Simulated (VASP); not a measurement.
Write the native input for VASP 6.6.1 that does the following.

```yaml
Task: single point
Functional: PBE
Potentials_or_basis: VASP PAW PBE potentials, release 64 (Si, Ge_d, O_h)
Cutoff: 1340 eV
k_mesh: 6 × 6 × 6
Occupations: gaussian, width 0.02 eV
Spin: no spin polarisation
Dipole_correction: no
Further_INCAR_settings: ALGO = Normal; EDIFF = 1e-06; NBANDS = 30
```

The structure of SiGeO4 lies in POSCAR:

```
SiGeO4
1.0
    0.0000000000      3.9405400230      3.9405400230
    3.9405400230      0.0000000000      3.9405400230
    3.9405400230      3.9405400230      0.0000000000
Si Ge O
1 1 4
Direct
    0.7500000000      0.7500000000      0.7500000000
    0.5000000000      0.5000000000      0.5000000000
    0.1118225773      0.6293924742      0.6293924742
    0.6293924742      0.1118225773      0.6293924742
    0.6293924742      0.6293924742      0.1118225773
    0.6293924742      0.6293924742      0.6293924742
```

These files were run (other wordings do the same):

INCAR

```
PREC = Accurate ; ENCUT = 1340
EDIFF = 1E-6 ; ISMEAR = 0
SIGMA = 0.02 ; LREAL = False
LASPH = True ; NELM = 120
ALGO = Normal ; ISIF = 2
LWAVE = False ; LCHARG = True
GGA = PE ; LELF = True
LVHAR = True ; NBANDS = 30
GGA_COMPAT = False
```

KPOINTS

```
Automatic mesh
0
Gamma
  6 6 6
```

Potentials or basis: VASP PAW PBE potentials, release 64 (Si, Ge_d, O_h).

Run with:

```sh
$ cat potpaw_PBE.64/Si/POTCAR potpaw_PBE.64/Ge_d/POTCAR potpaw_PBE.64/O_h/POTCAR > POTCAR
$ mpirun -np 1 vasp_std > vasp.out
```

It gave:

The pressure is -6.8 GPa and the largest force is 0.060 eV/Å. The band gap on the k mesh is 3.29 eV.

Caveat: the cell stands under tension.

Run time: 4.2 min on 1 thread of Intel(R) Xeon(R) Platinum 8488C (Sapphire Rapids), with other jobs on the host, peak memory 0.78 GiB.
